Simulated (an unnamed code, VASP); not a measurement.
Zr2Al3 in VASP and in the unnamed code

Contents of INCAR:

```
ALGO = Normal
EDIFF = 1E-6
ENCUT = 500
GGA = PS
GGA_COMPAT = F
ISIF = 2
ISMEAR = 0
LASPH = T
LCHARG = F
LREAL = F
LWAVE = F
NBANDS = 44
NELM = 120
PREC = Accurate
SIGMA = 0.1
```

KPOINTS

```
k-points
0
Gamma
  4 4 4
```

Contents of POSCAR:

```
Zr2Al3
1.0
    0.0000000000      6.9672852106      2.7826287598
    4.7904304972      0.0000000000      2.7826287598
    4.7904304972      6.9672852106      0.0000000000
Zr Al
4 6
Direct
    0.2722909100      0.7400479200      0.1223314500
    0.7400479200      0.2722909100      0.8653297200
    0.3846702800      0.1276685500      0.5099520800
    0.1276685500      0.3846702800      0.9777090900
    0.8654527100      0.8654527100      0.1345472900
    0.1154527100      0.1154527100      0.3845472900
    0.6832009700      0.3139441600      0.5479994600
    0.3139441600      0.6832009700      0.4548554100
    0.7951445900      0.7020005400      0.9360558400
    0.7020005400      0.7951445900      0.5667990300
```

Input for the unnamed code:

```yaml
crystal:
  lattice:
    - [0.0, 6.9672852106, 2.7826287598]
    - [4.7904304972, 0.0, 2.7826287598]
    - [4.7904304972, 6.9672852106, 0.0]
  atoms:
    - { symbol: Zr, position: [0.27229091, 0.74004792, 0.12233145] }
    - { symbol: Zr, position: [0.74004792, 0.27229091, 0.86532972] }
    - { symbol: Zr, position: [0.38467028, 0.12766855, 0.50995208] }
    - { symbol: Zr, position: [0.12766855, 0.38467028, 0.97770909] }
    - { symbol: Al, position: [0.86545271, 0.86545271, 0.13454729] }
    - { symbol: Al, position: [0.11545271, 0.11545271, 0.38454729] }
    - { symbol: Al, position: [0.68320097, 0.31394416, 0.54799946] }
    - { symbol: Al, position: [0.31394416, 0.68320097, 0.45485541] }
    - { symbol: Al, position: [0.79514459, 0.70200054, 0.93605584] }
    - { symbol: Al, position: [0.70200054, 0.79514459, 0.56679903] }
basis:
  ecutwfc: 420
kpoints:
  mp_grid: { grid: [4, 4, 4] }
hamiltonian:
  xc: pbesol
scf:
  occupations: { method: gaussian, width: 0.1 }
output:
  forces: true
  stress: true
  eigenvalues: true
```

Alike in both runs: task single point; functional PBEsol; k mesh 4 × 4 × 4; occupations gaussian, width 0.1 eV; no spin polarisation.

```csv
,VASP,unnamed code
version,VASP 6.6.1,unnamed code
potentials or method,"VASP PAW PBE potentials, release 64 (Zr_sv, Al)","scalar-relativistic, plane waves, PAW"
plane-wave cutoff (eV),500,420
valence electrons in the cell,66,66
```

|  | VASP | unnamed code | unnamed code less VASP |
| --- | --- | --- | --- |
| gap on the k mesh at the Fermi level (eV) | none | none | - |
| pressure (GPa) | -1.6 | -1.7 | -0.14 |
| traceless stress, the component that is largest in VASP (GPa) | 0.14 | 0.14 | 0.000 |
| rms of the force components (eV/Å) | 0.068 | 0.069 | +0.0006 |

VASP's potentials were made for PBE, not for PBEsol. Atom by atom the forces differ by 0.001 eV/Å (rms over components). A gap of «none» marks a metal or a gap that the smearing closes. The functional is the same, so the differences come from potentials, cutoffs and numerics.

Time and hardware:

|  | VASP | unnamed code |
| --- | --- | --- |
| wall time | not given | 4.7 s |
| run on | 1 core | 2 threads |
| processor | Intel Xeon Platinum 8375C (Ice Lake) | Intel Xeon at 2.8 GHz (Skylake/Cascade Lake) |
| launch command | `mpirun -np 1 vasp_std > vasp.out` | `dft run input.yaml --threads 2 --pin off --max-ram 5120MiB --backend cpu --events-out ev --progress --plain --runs-dir out` |

Each run was timed once on a host shared with other jobs, which can slow it. A time includes anything else that the run computed. The unnamed code was a development build. These times show the scale of the cost.
